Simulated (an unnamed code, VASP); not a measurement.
## CuI in VASP and in the unnamed code

The input INCAR:

```
PREC = Accurate ; ENCUT = 600
EDIFF = 1E-6 ; ISMEAR = -1
SIGMA = 0.08 ; LREAL = F
LASPH = T ; NELM = 80
ALGO = Normal ; ISIF = 3
LWAVE = F ; LCHARG = F
GGA = CA ; IBRION = 2
NSW = 100 ; EDIFFG = -0.002
```

KPOINTS

```
regular mesh
0
Gamma
  10 10 6
```

Contents of POSCAR:

```
CuI
1.0
    4.0229000000      0.0000000000      0.0000000000
    0.0000000000      4.0229000000      0.0000000000
    0.0000000000      0.0000000000      5.6506000000
Cu I
2 2
Direct
    0.0000000000      0.0000000000      0.0000000000
    0.5000000000      0.5000000000      0.0000000000
    0.0000000000      0.5000000000      0.2913000000
    0.5000000000      0.0000000000      0.7087000000
```

Input for the unnamed code:

```yaml
crystal:
  lattice:
    - [4.0229, 0.0, 0.0]
    - [0.0, 4.0229, 0.0]
    - [0.0, 0.0, 5.6506]
  atoms:
    - { symbol: Cu, position: [0.0, 0.0, 0.0] }
    - { symbol: Cu, position: [0.5, 0.5, 0.0] }
    - { symbol: I, position: [0.0, 0.5, 0.2913] }
    - { symbol: I, position: [0.5, 0.0, 0.7087] }
kpoints:
  mp_grid: { grid: [10, 10, 6] }
scf:
  occupations: { method: fermi_dirac, width: 0.08 }
hamiltonian:
  xc: lda
  pseudopotentials: { kind: paw }
relax:
  f_tol: 0.002
  max_steps: 80
  cell: {}
output:
  forces: true
  stress: true
```

Alike in both runs: task relaxation of cell and atoms; functional LDA; k mesh 10 × 10 × 6; occupations fermi-dirac, width 0.08 eV; no spin polarisation.

|  | VASP | unnamed code |
| --- | --- | --- |
| version | VASP 6.6.1 | unnamed code |
| potentials or method | VASP PAW LDA potentials, release 64 (Cu, I) | PAW with the unnamed code's default frozen-core files, scalar-relativistic |
| plane-wave cutoff (eV) | 600 | 420 |
| valence electrons in the cell | 36 | 72 |

```tsv
	VASP	unnamed code	unnamed code less VASP
relaxed volume (Å³/atom)	24.29	24.17	-0.112
relaxed length of the cell vector where the two differ most in proportion (Å)	3.965	3.957	-0.0072
```

LDA's correlation is that of Perdew and Zunger in VASP and of Perdew and Wang (1992) in the unnamed code. VASP's potentials hold 36 valence electrons a cell and the unnamed code's 72, so a difference there can come from the potentials and not from the codes.

Neither program's run includes spin-orbit coupling.

How long it took:

- unnamed code: 136 s of wall time on 1 thread of an Intel Xeon Platinum 8488C (Sapphire Rapids), started by `dft run input.yaml --threads 1 --pin off --max-ram 3072MiB --backend cpu --events-out ev --progress --plain --runs-dir out`.

Each time is that of a single run on a shared host, so it is rough. The unnamed code's time covers its whole relaxation, of 11 steps. The unnamed code was a development build.
